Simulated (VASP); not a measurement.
Write the native input for VASP 6.6.1 that does the following.

```
Task                   : relaxation of cell and atoms
Functional             : PBE
Potentials or basis    : VASP PAW PBE potentials, release 64 (Co, Si)
Cutoff                 : 600 eV
k mesh                 : 15 × 15 × 15
Occupations            : fermi-dirac, width 0.05 eV
Spin                   : no spin polarisation
Dipole correction      : no
Further INCAR settings : ALGO = Normal; EDIFF = 1e-06; IBRION = 2; EDIFFG = -0.005; NSW = 60; ISIF = 3
```

The structure of CoSi (rocksalt type) lies in POSCAR:

```
CoSi
1.0
    0.0000000000      2.2923918786      2.2923918786
    2.2923918786      0.0000000000      2.2923918786
    2.2923918786      2.2923918786      0.0000000000
Co Si
1 1
Direct
    0.0000000000      0.0000000000      0.0000000000
    0.5000000000      0.5000000000      0.5000000000
```

One way to write it, as run:

INCAR

```
SYSTEM = CoSi
PREC = Accurate
ENCUT = 600
EDIFF = 1E-6
ISMEAR = -1
SIGMA = 0.05
LREAL = .FALSE.
LASPH = .TRUE.
NELM = 100
ALGO = Normal
ISIF = 3
LWAVE = .FALSE.
LCHARG = .FALSE.
GGA = PE
IBRION = 2
NSW = 60
EDIFFG = -0.005
```

KPOINTS

```
Automatic mesh
0
G
  15 15 15
  0 0 0
```

Potentials or basis: VASP PAW PBE potentials, release 64 (Co, Si).

The run is started by

```sh
$ cat potpaw_PBE.64/Co/POTCAR potpaw_PBE.64/Si/POTCAR > POTCAR
$ mpirun -np 1 vasp_std > vasp.out
```

Results of the run:

```yaml
Relaxed_volume: 12.67 Å³/atom
Relaxed_cell: a = 3.296 Å, b = 3.296 Å, c = 3.296 Å, α = 60.00°, β = 60.00°, γ = 60.00°
Space_group_after_relaxing_to_0.1_Å: Fm-3m (No. 225)
Energy_gained_by_relaxing: 16.7 meV/atom
Ionic_steps: 6
Pressure_after_relaxing: 0.0 GPa
Band_gap_on_the_k_mesh: zero (an odd number of electrons rules out a gap without spin polarisation)
```

Caveat: the run has no spin polarisation.

Wall time 4.2 min on 1 thread of AMD EPYC 7R13, on a shared host, peak memory 0.17 GiB.
